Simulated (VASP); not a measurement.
A run of VASP 6.6.1 is set up as follows.

The input INCAR:

```
SYSTEM = BaO
  PREC = Accurate
  ENCUT = 600
  EDIFF = 1E-6
  ISMEAR = -1
  SIGMA = 0.02
  LREAL = .FALSE.
  LASPH = .TRUE.
  NELM = 120
  ALGO = Normal
  ISIF = 2
  LWAVE = .FALSE.
  LCHARG = .TRUE.
  GGA = CA
  LELF = .TRUE.
  LVHAR = .TRUE.
  NBANDS = 15
  GGA_COMPAT = .FALSE.
```

The input KPOINTS:

```
regular mesh
0
G
  8 8 8
  0 0 0
```

POSCAR

```
BaO
1.0
    0.0000000000      2.7591362797      2.7591362797
    2.7591362797      0.0000000000      2.7591362797
    2.7591362797      2.7591362797      0.0000000000
Ba O
1 1
Direct
    0.0000000000      0.0000000000      0.0000000000
    0.5000000000      0.5000000000      0.5000000000
```

Potentials or basis: VASP PAW LDA potentials, release 64 (Ba_sv, O).

The run is started by

```bash
$ cat potpaw_LDA.64/Ba_sv/POTCAR potpaw_LDA.64/O/POTCAR > POTCAR
$ mpirun -np 1 vasp_std > vasp.out
```

Problem. Predict the pressure.

Solution. -1.8 GPa.

Problem. What does it give for the band gap on the k mesh?

Solution. 1.78 eV, direct.

Caveat: spin-orbit coupling is left out, which moves the levels of the heavy elements. A k mesh can miss the band edges.

The LDA single point behind this (2 atoms in its input) needed 31 s (wall time) on one MPI rank of Intel Xeon 8259CL. The host was shared with other jobs, which can slow a run.
